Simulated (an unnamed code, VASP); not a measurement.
**Two plane-wave programs on Cd3Sn**

POSCAR

```
Cd3Sn
1.0
    6.3028790000      0.0000000000      0.0000000000
    0.0000000000      4.9596430000      0.0000000000
    0.0000000000      0.0000000000      5.4418300000
Cd Sn
6 2
Direct
    0.0000000000      0.5000000000      0.6670000000
    0.5000000000      0.0000000000      0.3330000000
    0.2500000000      0.0000000000      0.8330000000
    0.7500000000      0.0000000000      0.8330000000
    0.7500000000      0.5000000000      0.1670000000
    0.2500000000      0.5000000000      0.1670000000
    0.0000000000      0.0000000000      0.3330000000
    0.5000000000      0.5000000000      0.6670000000
```

INCAR.step1

```
PREC     = Accurate       # precision mode
ENCUT    = 520            # plane-wave cutoff, eV
ISMEAR   = 0              # smearing method
SIGMA    = 0.1383         # smearing width, eV
LREAL    = F              # projectors in reciprocal space
LASPH    = T              # aspherical terms in the spheres
NELM     = 80             # most SCF steps
NBANDS   = 60             # bands
GGA      = PE             # functional
ALGO     = Normal         # electronic algorithm
EDIFF    = 1E-4           # SCF threshold, eV
LWAVE    = T              # write WAVECAR
LCHARG   = F              # write CHGCAR
```

INCAR.step2

```
PREC     = Accurate       # precision mode
ENCUT    = 520            # plane-wave cutoff, eV
EDIFF    = 1E-6           # SCF threshold, eV
ISMEAR   = 0              # smearing method
SIGMA    = 0.1383         # smearing width, eV
LREAL    = F              # projectors in reciprocal space
LASPH    = T              # aspherical terms in the spheres
NELM     = 80             # most SCF steps
ALGO     = Normal         # electronic algorithm
ISIF     = 2              # what is computed and relaxed
LWAVE    = F              # write WAVECAR
LCHARG   = T              # write CHGCAR
METAGGA  = R2SCAN         # meta-GGA
LMIXTAU  = T            
LELF     = T              # ELF
LVHAR    = T            
NBANDS   = 60             # bands
ISTART   = 1
```

The input KPOINTS:

```
regular mesh
0
Gamma
  3 4 4
```

Input for the unnamed code:

```yaml
crystal:
  lattice:
    - [6.302879, 0.0, 0.0]
    - [0.0, 4.959643, 0.0]
    - [0.0, 0.0, 5.44183]
  atoms:
    - { symbol: Cd, position: [0.0, 0.5, 0.667] }
    - { symbol: Cd, position: [0.5, 0.0, 0.333] }
    - { symbol: Sn, position: [0.0, 0.0, 0.333] }
    - { symbol: Sn, position: [0.5, 0.5, 0.667] }
    - { symbol: Cd, position: [0.25, 0.0, 0.833] }
    - { symbol: Cd, position: [0.75, 0.0, 0.833] }
    - { symbol: Cd, position: [0.75, 0.5, 0.167] }
    - { symbol: Cd, position: [0.25, 0.5, 0.167] }
  symmetry: { tolerance: 0.0003 }
kpoints:
  mp_grid: { grid: [3, 4, 4], shift: [0, 0, 0] }
magnetization:
  spin_polarized: false
scf:
  occupations: { method: gaussian, width: 0.1383 }
hamiltonian:
  pseudopotentials: { kind: paw }
  xc: r2scan
basis:
  ecutwfc: 500
output:
  forces: true
  stress: true
  eigenvalues: true
```

Alike in both runs: task single point; functional r2SCAN; k mesh 3 × 4 × 4; occupations gaussian, width 0.1383 eV; no spin polarisation.

```csv
,VASP,unnamed code
version,VASP 6.6.1,unnamed code
potentials or method,"VASP PAW PBE potentials, release 64 (Cd, Sn_d)",PAW plane waves
plane-wave cutoff (eV),520,500
valence electrons in the cell,100,148
```

```csv
,VASP,unnamed code,unnamed code less VASP
gap on the k mesh at the Fermi level (eV),none,none,-
pressure (GPa),7.8,7.4,-0.37
rms of the force components (eV/Å),0.049,0.049,-0.0003
```

VASP's potentials were made for PBE, not for r2SCAN. A gap of «none» marks a metal or a gap that the smearing closes. VASP's potentials hold 100 valence electrons a cell and the unnamed code's 148, so a difference there can come from the potentials and not from the codes.

Run times:

- unnamed code: 68 s of wall time on 1 thread of an Arm Neoverse N1, started by `dft run input.yaml --threads 1 --pin off --max-ram 2560MiB --backend cpu --events-out ev --progress --plain --runs-dir out`.

Each run was timed once on a shared host, so it is rough. A time includes anything else that the run computed. The unnamed code was a development build.
